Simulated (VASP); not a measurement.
# CoSn (P6/mmm) in VASP: a series of runs, part 2 of 2

VASP 6.6.1.

**3. Relaxation of cell and atoms, PBEsol**

This run uses another cell than the first one, of 16.39 Å³/atom.

Input file INCAR:

```
PREC = Accurate ; ENCUT = 600
EDIFF = 1E-6 ; ISMEAR = -1
SIGMA = 0.15 ; LREAL = False
LASPH = True ; NELM = 80
ALGO = Fast ; ISIF = 3
LWAVE = False ; LCHARG = False
GGA = PS ; IBRION = 2
NSW = 80 ; EDIFFG = -0.001
```

Input file KPOINTS:

```
Automatic mesh
0
Gamma
  9 9 8
```

Input file POSCAR:

```
CoSn
1.0
    5.2197175453      0.0000000000      0.0000000000
   -2.6098587727      4.5204079948      0.0000000000
    0.0000000000      0.0000000000      4.1684711704
Co Sn
3 3
Direct
    0.0000000000      0.5000000000      0.0000000000
    0.5000000000      0.5000000000      0.0000000000
    0.5000000000      0.0000000000      0.0000000000
    0.6666666667      0.3333333333      0.5000000000
    0.3333333333      0.6666666667      0.5000000000
    0.0000000000      0.0000000000      0.0000000000
```

Potentials or basis: VASP PAW PBE potentials, release 64 (Co, Sn_d).

Launch:

```console
> cat potpaw_PBE.64/Co/POTCAR potpaw_PBE.64/Sn_d/POTCAR > POTCAR
> mpirun -np 1 vasp_std > vasp.out
```

OUTCAR:

```text
PREC = Accurate
   ENCUT = 600
   EDIFF = 1E-6
   ISMEAR = -1
   LREAL = False
   LASPH = True
   NELM = 80
   ISIF = 3
   GGA = PS
   IBRION = 2
   NSW = 80
   EDIFFG = -0.001

 ion  position               nearest neighbor table
   1  0.000  0.500  0.000-   4 2.57   5 2.57   4 2.57   5 2.57   3 2.61   3 2.61   2 2.61   2 2.61
                             6 2.61   6 2.61
   2  0.500  0.500  0.000-   4 2.57   5 2.57   4 2.57   5 2.57   6 2.61   6 2.61   1 2.61   1 2.61
                             3 2.61   3 2.61
   3  0.500  0.000  0.000-   4 2.57   5 2.57   4 2.57   5 2.57   1 2.61   1 2.61   6 2.61   6 2.61
                             2 2.61   2 2.61
   4  0.667  0.333  0.500-   1 2.57   1 2.57   3 2.57   3 2.57   2 2.57   2 2.57   5 3.01   5 3.01
                             5 3.01   6 3.66   6 3.66   6 3.66   6 3.66   6 3.66   6 3.66
   5  0.333  0.667  0.500-   1 2.57   1 2.57   3 2.57   3 2.57   2 2.57   2 2.57   4 3.01   4 3.01
                             4 3.01   6 3.66   6 3.66   6 3.66   6 3.66   6 3.66   6 3.66
[... 409 lines left out ...]
 E-fermi :  10.2424     XC(G=0): -12.0861

 val. band max:       10.2234946870   @ k =   0.3333   0.2222   0.2500
 cond. band min:      10.2472304462   @ k =   0.0000   0.0000   0.3750
 fundamental gap:      0.0237357592
 Fermi energy:        10.2423928913

 k-point     1 :       0.0000    0.0000    0.0000
  band No.  band energies     occupation
      1     -11.2099      2.00000
      2     -11.1129      2.00000
      3     -11.1129      2.00000
      4     -11.0996      2.00000
      5     -11.0996      2.00000
      6     -11.0251      2.00000
[... 1045 lines left out ...]
     40      14.7496      0.00000
     41      14.7496      0.00000

 [... further k-points ...]

------------------------ aborting loop because EDIFF is reached ----------------------------------------

  FORCE on cell =-STRESS in cart. coord.  units (eV):
  Direction    XX          YY          ZZ          XY          YZ          ZX
  --------------------------------------------------------------------------------------
  -------------------------------------------------------------------------------------
  Total       -0.0020984     -0.0020984     -0.0023104      0.0000000      0.0000000     -0.0000000
  in kB       -0.0341062     -0.0341062     -0.0375526      0.0000000      0.0000000     -0.0000000
  external PRESSURE =      -0.0352550 kB  Pullay stress =       0.0000000 kB
[... 21 lines left out ...]
  FREE ENERGIE OF THE ION-ELECTRON SYSTEM (eV)
  ---------------------------------------------------
  free  energy   TOTEN  =       -37.1198910910 eV

  energy  without entropy=      -36.7738016690  energy(sigma->0) =      -36.94684638

 reached required accuracy - stopping structural energy minimisation
```

CONTCAR:

```text
CoSn
   1.00000000000000
     5.2118108789430639    0.0000000000000874    0.0000000000000000
    -2.6059054395213805    4.5135606208756442    0.0000000000000000
     0.0000000000000000    0.0000000000000000    4.1903794723807648
  Co              Sn
     3     3
Direct
     0.0000000000000000    0.5000000000000000    0.0000000000000000
     0.5000000000000000    0.5000000000000000    0.0000000000000000
     0.5000000000000000    0.0000000000000000    0.0000000000000000
     0.6666666667000030    0.3333333332999970    0.5000000000000000
     0.3333333332999970    0.6666666667000030    0.5000000000000000
     0.0000000000000000    0.0000000000000000    0.0000000000000000

  0.00000000E+00  0.00000000E+00  0.00000000E+00
  0.00000000E+00  0.00000000E+00  0.00000000E+00
  0.00000000E+00  0.00000000E+00  0.00000000E+00
  0.00000000E+00  0.00000000E+00  0.00000000E+00
  0.00000000E+00  0.00000000E+00  0.00000000E+00
  0.00000000E+00  0.00000000E+00  0.00000000E+00
```

It took 52 min on 1 thread of Oxide Virtual Turin-like, shared host; peak memory 0.39 GiB.

Results:

* Free energy: -37.1199 eV
* Relaxed volume: 16.43 Å³/atom
* Relaxed cell: a = 5.212 Å, b = 5.212 Å, c = 4.190 Å, α = 90.00°, β = 90.00°, γ = 120.00°
* Space group after relaxing (to 0.1 Å): P6/mmm (No. 191)
* Energy gained by relaxing: 0.3 meV/atom
* Ionic steps: 19
* Pressure after relaxing: 0.0 GPa
* Band gap on the k mesh: zero (an odd number of electrons rules out a gap without spin polarisation)

The path:
```tsv
step	energy change (eV)	largest force (eV/Å)	pressure (GPa)	volume (Å³)
1	0.0000	0.0000	0.29	98.36
2	-0.0018	0.0000	-0.29	98.78
3	-0.0019	0.0000	-0.19	98.72
4	-0.0019	0.0000	-0.23	98.73
5	-0.0019	0.0000	0.17	98.47
6	-0.0020	0.0000	-0.01	98.59
7	-0.0020	0.0000	-0.02	98.59
8	-0.0020	0.0000	0.07	98.53
9	-0.0020	0.0000	-0.01	98.58
10	-0.0020	0.0000	0.00	98.57
11	-0.0020	0.0000	-0.13	98.57
12	-0.0020	0.0000	0.00	98.57
13	-0.0020	0.0000	0.18	98.57
14	-0.0020	0.0000	0.11	98.57
15	-0.0020	0.0000	-0.01	98.57
16	-0.0020	0.0000	-0.05	98.57
17	-0.0020	0.0000	-0.01	98.57
18	-0.0020	0.0000	-0.02	98.57
19	-0.0020	0.0000	0.00	98.57
```

Final structure:
```xyz
6
Lattice="5.2118 0.0000 0.0000 -2.6059 4.5136 0.0000 0.0000 0.0000 4.1904" Properties=species:S:1:pos:R:3 pbc="T T T"
Co   -1.3030    2.2568    0.0000
Co    1.3030    2.2568    0.0000
Co    2.6059    0.0000    0.0000
Sn    2.6059    1.5045    2.0952
Sn    0.0000    3.0090    2.0952
Sn    0.0000    0.0000    0.0000
```

Caveat: the PAW data sets were made with another functional, which shifts forces and pressure a little; spin-orbit coupling is left out, which moves the levels of the heavy elements; the run has no spin polarisation. Spin polarisation is off, so any magnetic state and its effect on volume and gap are missing.

The gap in the log of VASP goes by the Fermi energy; the results here count the filled bands.